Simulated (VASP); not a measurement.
# TiGa6 (P6/m) in VASP: single point with PBE

Aim: the single point of TiGa6 with PBE.

All numbers are computed with VASP 6.6.1; they aren't measurements. Logs are shortened: lines on timing, memory, paths and dates and some standing lists are left out, and cuts for length are marked.

### 1 The cell of the first run

The structure is hexagonal, space group P6/m (No. 175). The conventional cell has a = 7.271 Å, b = 7.271 Å, c = 2.677 Å, α = 90.00°, β = 90.00°, γ = 120.00°. Ti (site symmetry 6/m) has 2 Ti at 2.68 Å and 12 Ga at 3.01 Å within 3.5 Å. Ga (site symmetry m) has 7 Ga at 2.68 to 2.85 Å and 2 Ti at 3.01 Å within 3.5 Å.

The cell was generated, and may not be a known phase.

### 2 Single point, PBE

INCAR

```
SYSTEM = TiGa6
ALGO     = Normal         ! electronic algorithm
EDIFF    = 1E-6           ! SCF threshold, eV
ENCUT    = 500            ! plane-wave cutoff, eV
GGA      = PE             ! functional
GGA_COMPAT= .FALSE.      
ISIF     = 2              ! what is computed and relaxed
ISMEAR   = 0              ! smearing method
LASPH    = .TRUE.         ! aspherical terms in the spheres
LCHARG   = .TRUE.         ! write CHGCAR
LELF     = .TRUE.         ! ELF
LREAL    = .FALSE.        ! projectors in reciprocal space
LVHAR    = .TRUE.       
LWAVE    = .FALSE.        ! write WAVECAR
NBANDS   = 54             ! bands
NELM     = 120            ! most SCF steps
PREC     = Accurate       ! precision mode
SIGMA    = 0.2            ! smearing width, eV
```

KPOINTS

```
k-points
0
G
  3 3 4
  0 0 0
```

POSCAR

```
TiGa6
1.0
    7.2709566463     -0.0000000036      0.0000000000
   -3.6354783200      6.2968331673      0.0000000000
    0.0000000000      0.0000000000      2.6768995309
Ti Ga
1 6
Direct
    0.0000000000      0.0000000000      0.5000000000
    0.4193391789      0.1373660938      0.0000000000
    0.8626339062      0.2819730851      0.0000000000
    0.7180269149      0.5806608211      0.0000000000
    0.5806608211      0.8626339062      0.0000000000
    0.1373660938      0.7180269149      0.0000000000
    0.2819730851      0.4193391789      0.0000000000
```

Potentials or basis: VASP PAW PBE potentials, release 64 (Ti_sv, Ga_d).

Run with:

```bash
$ cat potpaw_PBE.64/Ti_sv/POTCAR potpaw_PBE.64/Ga_d/POTCAR > POTCAR
$ mpirun -np 1 vasp_std > vasp.out
```

OUTCAR:

```text
SYSTEM = TiGa6
   EDIFF = 1E-6
   ENCUT = 500
   GGA = PE
   ISIF = 2
   ISMEAR = 0
   LASPH = .TRUE.
   LREAL = .FALSE.
   NELM = 120
   PREC = Accurate

 ion  position               nearest neighbor table
   1  0.000  0.000  0.500-
   2  0.419  0.137  0.000-   7 2.69   6 2.69   5 2.78   4 2.85   3 2.85
   3  0.863  0.282  0.000-   5 2.69   7 2.69   6 2.78   4 2.85   2 2.85
   4  0.718  0.581  0.000-   5 2.69   6 2.69   7 2.78   3 2.85   2 2.85
   5  0.581  0.863  0.000-   4 2.69   3 2.69   2 2.78   7 2.85   6 2.85
   6  0.137  0.718  0.000-   2 2.69   4 2.69   3 2.78   7 2.85   5 2.85
   7  0.282  0.419  0.000-   2 2.69   3 2.69   4 2.78   6 2.85   5 2.85

  LATTYP: Found a hexagonal cell.
 ALAT       =     7.2709566463
 C/A-ratio  =     0.3681633190

  Lattice vectors:

 A1 = (   7.2709566463,  -0.0000000036,   0.0000000000)
 A2 = (  -3.6354783200,   6.2968331673,   0.0000000000)
 A3 = (   0.0000000000,   0.0000000000,   2.6768995309)

Analysis of symmetry for initial positions (statically):
=====================================================================
 Subroutine PRICEL returns:
 Original cell was already a primitive cell.

 Routine SETGRP: Setting up the symmetry group for a
 hexagonal supercell.

 Subroutine GETGRP returns: Found 12 space group operations
 (whereof 12 operations were pure point group operations)
 out of a pool of 24 trial point group operations.

The static configuration has the point symmetry C_6h.

Analysis of symmetry for dynamics (positions and initial velocities):
=====================================================================
 Subroutine PRICEL returns:
 Original cell was already a primitive cell.

 Routine SETGRP: Setting up the symmetry group for a
 hexagonal supercell.

 Subroutine GETGRP returns: Found 12 space group operations
 (whereof 12 operations were pure point group operations)
 out of a pool of 24 trial point group operations.

The dynamic configuration has the point symmetry C_6h.

 Subroutine INISYM returns: Found 12 space group operations
 (whereof 12 operations are pure point group operations),
 and found     1 'primitive' translations

----------------------------------------------------------------------------------------

                                     Primitive cell

  volume of cell :     122.5592

  direct lattice vectors                    reciprocal lattice vectors
     7.270956646 -0.000000004  0.000000000     0.137533484  0.079404994  0.000000000
    -3.635478320  6.296833167  0.000000000     0.000000000  0.158809988  0.000000000
     0.000000000  0.000000000  2.676899531     0.000000000  0.000000000  0.373566504

  length of vectors
     7.270956646  7.270956646  2.676899531     0.158809988  0.158809988  0.373566504

  position of ions in fractional coordinates (direct lattice)
     0.000000000  0.000000000  0.500000000
     0.419339179  0.137366094  0.000000000
     0.862633906  0.281973085  0.000000000
     0.718026915  0.580660821  0.000000000
     0.580660821  0.862633906  0.000000000
     0.137366094  0.718026915  0.000000000
     0.281973085  0.419339179  0.000000000

  ion indices of the primitive-cell ions
   primitive index   ion index
                 1           1
                 2           2
                 3           3
                 4           4
                 5           5
                 6           6
                 7           7

----------------------------------------------------------------------------------------

 KPOINTS: k-points

Automatic generation of k-mesh.
 Grid dimensions read from file:
 generate k-points for:    3    3    4

 Generating k-lattice:

  Cartesian coordinates                     Fractional coordinates (reciprocal lattice)
     0.045844495  0.026468331  0.000000000     0.333333333  0.000000000  0.000000000
     0.000000000  0.052936663  0.000000000    -0.000000000  0.333333333  0.000000000
     0.000000000  0.000000000  0.093391626     0.000000000  0.000000000  0.250000000

  Length of vectors
     0.052936663  0.052936663  0.093391626

  Shift w.r.t. Gamma in fractional coordinates (k-lattice)
     0.000000000  0.000000000  0.000000000

 Subroutine IBZKPT returns following result:
 ===========================================

 Found      9 irreducible k-points:

 Following reciprocal coordinates:
            Coordinates               Weight
  0.000000  0.000000  0.000000      1.000000
  0.333333 -0.000000  0.000000      6.000000
  0.333333  0.333333  0.000000      2.000000
  0.000000  0.000000  0.250000      2.000000
  0.333333 -0.000000  0.250000     12.000000
  0.333333  0.333333  0.250000      4.000000
  0.000000  0.000000  0.500000      1.000000
  0.333333 -0.000000  0.500000      6.000000
  0.333333  0.333333  0.500000      2.000000
   k-points           NKPTS =      9   k-points in BZ     NKDIM =      9   number of bands    NBANDS=     54
   number of dos      NEDOS =    301   number of ions     NIONS =      7
   total plane-waves  NPLWV =  58320
   dimension x,y,z NGX =    54 NGY =   54 NGZ =   20
   dimension x,y,z NGXF=   108 NGYF=  108 NGZF=   40
   ions per type =               1   6
   NGX,Y,Z   is equivalent  to a cutoff of  12.35, 12.35, 12.42 a.u.
   NGXF,Y,Z  is equivalent  to a cutoff of  24.69, 24.69, 24.84 a.u.
 SYSTEM =  TiGa6
   PREC   = accura    normal or accurate (medium, high low for compatibility)
   ISTART =      0    job   : 0-new  1-cont  2-samecut
   ICHARG =      2    charge: 1-file 2-atom 10-const
   ISPIN  =      1    spin polarized calculation?
   LNONCOLLINEAR =      F non collinear calculations
   LSORBIT =      F    spin-orbit coupling
   LASPH  =      T    aspherical Exc in radial PAW
   ENCUT  =  500.0 eV  36.75 Ry    6.06 a.u.  13.26 13.26  4.88*2*pi/ulx,y,z
   NELM   =    120;   NELMIN=  2; NELMDL= -5     # of ELM steps
   EDIFF  = 0.1E-05   stopping-criterion for ELM
   LREAL  =      F    real-space projection
   EDIFFG = 0.1E-04   stopping-criterion for IOM
   NSW    =      0    number of steps for IOM
   IBRION =     -1    ionic relax: 0-MD 1-quasi-New 2-CG
   NFREE  =      0    steps in history (QN), initial steepest desc. (CG)
   ISIF   =      2    stress and relaxation
   ISYM   =      2    0-nonsym 1-usesym 2-fastsym
   POTIM  = 0.5000    time-step for ionic-motion
   TEBEG  =    0.0;   TEEND  =   0.0 temperature during run
   PSTRESS=    0.0 pullay stress
   NELECT =      90.0000    total number of electrons
   NUPDOWN=      -1.0000    fix difference up-down
   EMIN   =  10.00;   EMAX   =-10.00  energy-range for DOS
   EFERMI =   0.00;   METHOD = LEGACY
   ISMEAR =     0;   SIGMA  =   0.20  broadening in eV -4-tet -1-fermi 0-gaus
   EFERMI_NEDOS =   21; number of points for ismear=-14 and -15
   IALGO  =     38    algorithm
   IMIX   =      4    mixing-type and parameters
     AMIX     =   0.40;   BMIX     =  1.00
     AMIX_MAG =   1.60;   BMIX_MAG =  1.00
  volume/ion in A,a.u.               =      17.51       118.15
  Fermi-wavevector in a.u.,A,eV,Ry     =   1.476977  2.791082 29.680579  2.181461
  Thomas-Fermi vector in A             =   2.591438
   LORBIT       =      0    0 simple, 1 ext, 2 COOP (PROOUT), +10 PAW based schemes
   GGA     = PE    functional components
   LHFCALC =     F    Hartree Fock is set to
   AEXX    =    0.0000 exact exchange contribution
   IVDW    =     0    specifies the selected vdW correction
   LEPSILON=     F    determine dielectric tensor
   LRPA    =     F    only Hartree local field effects (RPA)
 non-spin polarized calculation
 Gauss-broadening in eV      SIGMA  =   0.20
  energy-cutoff  :      500.00
  volume of cell :      122.56
 maximum number of plane-waves:      3166
 NGX is ok and might be reduce to    54

 number of electron      90.0000031 magnetization

 Free energy of the ion-electron system (eV)
  ---------------------------------------------------
  ext. energy  EPLUGINS =         0.00000000
  ---------------------------------------------------
  free energy    TOTEN  =       -26.12572468 eV

  energy without entropy =      -26.02316482  energy(sigma->0) =      -26.07444475

 E-fermi :   6.5228     XC(G=0): -11.3731

 val. band max:        6.4888623839   @ k =   0.0000   0.0000   0.2500
 cond. band min:       6.5820501186   @ k =   0.3333   0.3333   0.5000
 fundamental gap:      0.0931877347
 Fermi energy:         6.5228467526

 k-point     1 :       0.0000    0.0000    0.0000
  band No.  band energies     occupation
      1     -50.5989      2.00000
      2     -26.8895      2.00000
      3     -26.8895      2.00000
      4     -26.4318      2.00000
      5      -8.7953      2.00000
      6      -8.6966      2.00000
[... 46 lines left out ...]
     53      10.6647      0.00000
     54      12.2292      0.00000

 k-point     2 :       0.3333   -0.0000    0.0000
  band No.  band energies     occupation
      1     -50.5989      2.00000
      2     -26.8896      2.00000
      3     -26.8895      2.00000
      4     -26.4318      2.00000
      5      -8.7767      2.00000
      6      -8.7334      2.00000
[... 46 lines left out ...]
     53      11.0185      0.00000
     54      11.6868      0.00000

 k-point     3 :       0.3333    0.3333    0.0000
  band No.  band energies     occupation
      1     -50.5989      2.00000
      2     -26.8895      2.00000
      3     -26.8895      2.00000
      4     -26.4318      2.00000
      5      -8.7511      2.00000
      6      -8.7454      2.00000
[... 46 lines left out ...]
     53      12.0119      0.00000
     54      12.0119      0.00000

 k-point     4 :       0.0000    0.0000    0.2500
  band No.  band energies     occupation
      1     -50.5481      2.00000
      2     -26.8451      2.00000
      3     -26.8451      2.00000
      4     -26.7992      2.00000
      5      -8.6410      2.00000
      6      -8.5870      2.00000
[... 46 lines left out ...]
     53      10.7662      0.00000
     54      11.3218      0.00000

 k-point     5 :       0.3333   -0.0000    0.2500
  band No.  band energies     occupation
      1     -50.5481      2.00000
      2     -26.8451      2.00000
      3     -26.8451      2.00000
      4     -26.7992      2.00000
      5      -8.6604      2.00000
      6      -8.6292      2.00000
[... 46 lines left out ...]
     53      10.0206      0.00000
     54      10.9402      0.00000

 k-point     6 :       0.3333    0.3333    0.2500
  band No.  band energies     occupation
      1     -50.5481      2.00000
      2     -26.8451      2.00000
      3     -26.8451      2.00000
      4     -26.7992      2.00000
      5      -8.6594      2.00000
      6      -8.6215      2.00000
[... 46 lines left out ...]
     53       9.6177      0.00000
     54      10.0124      0.00000

 k-point     7 :       0.0000    0.0000    0.5000
  band No.  band energies     occupation
      1     -50.4968      2.00000
      2     -27.1530      2.00000
      3     -26.8003      2.00000
      4     -26.8003      2.00000
      5      -8.6170      2.00000
      6      -8.6170      2.00000
[... 46 lines left out ...]
     53      10.7481      0.00000
     54      10.9035      0.00000

 k-point     8 :       0.3333   -0.0000    0.5000
  band No.  band energies     occupation
      1     -50.4968      2.00000
      2     -27.1530      2.00000
      3     -26.8003      2.00000
      4     -26.8003      2.00000
      5      -8.6524      2.00000
      6      -8.6238      2.00000
[... 46 lines left out ...]
     53       9.0670      0.00000
     54       9.1317      0.00000

 k-point     9 :       0.3333    0.3333    0.5000
  band No.  band energies     occupation
      1     -50.4967      2.00000
      2     -27.1530      2.00000
      3     -26.8003      2.00000
      4     -26.8003      2.00000
      5      -8.6587      2.00000
      6      -8.6156      2.00000
[... 46 lines left out ...]
     53       8.5096      0.00000
     54       9.3047      0.00000

------------------------ aborting loop because EDIFF is reached ----------------------------------------

  FORCE on cell =-STRESS in cart. coord.  units (eV):
  Direction    XX          YY          ZZ          XY          YZ          ZX
  --------------------------------------------------------------------------------------
  -------------------------------------------------------------------------------------
  Total        0.0495606      0.0495606      0.1445193      0.0000000      0.0000000      0.0000000
  in kB        0.6478900      0.6478900      1.8892549      0.0000002      0.0000000      0.0000000
  external PRESSURE =       1.0616783 kB  Pullay stress =       0.0000000 kB

 VOLUME and BASIS-vectors are now :
 -----------------------------------------------------------------------------
  energy-cutoff  :      500.00
  volume of cell :      122.56
      direct lattice vectors                 reciprocal lattice vectors
     7.270956646 -0.000000004  0.000000000     0.137533484  0.079404994  0.000000000
    -3.635478320  6.296833167  0.000000000     0.000000000  0.158809988  0.000000000
     0.000000000  0.000000000  2.676899531     0.000000000  0.000000000  0.373566504

 POSITION                                       TOTAL-FORCE (eV/Angst)
 -----------------------------------------------------------------------------------
      0.00000      0.00000      1.33845         0.000000     -0.000000      0.000000
      2.54961      0.86497      0.00000        -0.007101     -0.002483      0.000000
      5.24707      1.77554      0.00000         0.005701     -0.004909      0.000000
      3.10976      3.65632      0.00000         0.001401      0.007391     -0.000000
      1.08587      5.43186      0.00000         0.007101      0.002483     -0.000000
     -1.61159      4.52130      0.00000        -0.005701      0.004909     -0.000000
      0.52572      2.64051      0.00000        -0.001401     -0.007391      0.000000
 -----------------------------------------------------------------------------------
    total drift:                                0.000000      0.000000     -0.000000

  FREE ENERGIE OF THE ION-ELECTRON SYSTEM (eV)
  ---------------------------------------------------
  free  energy   TOTEN  =       -26.1257246836 eV

  energy  without entropy=      -26.0231648182  energy(sigma->0) =      -26.07444475
```

Wall time 78 s (1 thread of Intel Xeon (Emerald Rapids), shared host); peak memory 0.24 GiB.

Results:

| Quantity | Value |
| --- | --- |
| Free energy | -26.1257 eV |
| Pressure | 0.1 GPa |
| Largest force | 0.008 eV/Å |
| Band gap on the k mesh | zero (bands 45 and 46 overlap by 1.63 eV) |

Forces in eV/Å, atoms in the order of the input:
```
Ti   0.000  0.000  0.000
Ga  -0.007 -0.002  0.000
Ga   0.006 -0.005  0.000
Ga   0.001  0.007  0.000
Ga   0.007  0.002  0.000
Ga  -0.006  0.005  0.000
Ga  -0.001 -0.007  0.000
```

Stress tensor (GPa, compression positive):
```
0.06 0.00 0.00
0.00 0.06 0.00
0.00 0.00 0.19
```

Levels at points of the mesh, in eV from the Fermi level:
| k point | band 43 | band 44 | band 45 | band 46 | band 47 | band 48 |
| --- | --- | --- | --- | --- | --- | --- |
| (0.00, 0.00, 0.00) | -0.97 | -0.97 | -0.08 | 1.15 | 1.15 | 1.65 |
| (0.00, 0.00, 0.50) | -1.65 | -1.51 | -1.51 | -0.89 | -0.87 | 0.93 |

Caveat: the k points lie up to 0.59 Å⁻¹ apart, too coarse for converged energies and pressures of a metal.

The gap in the log of VASP goes by the Fermi energy; the results here count the filled bands.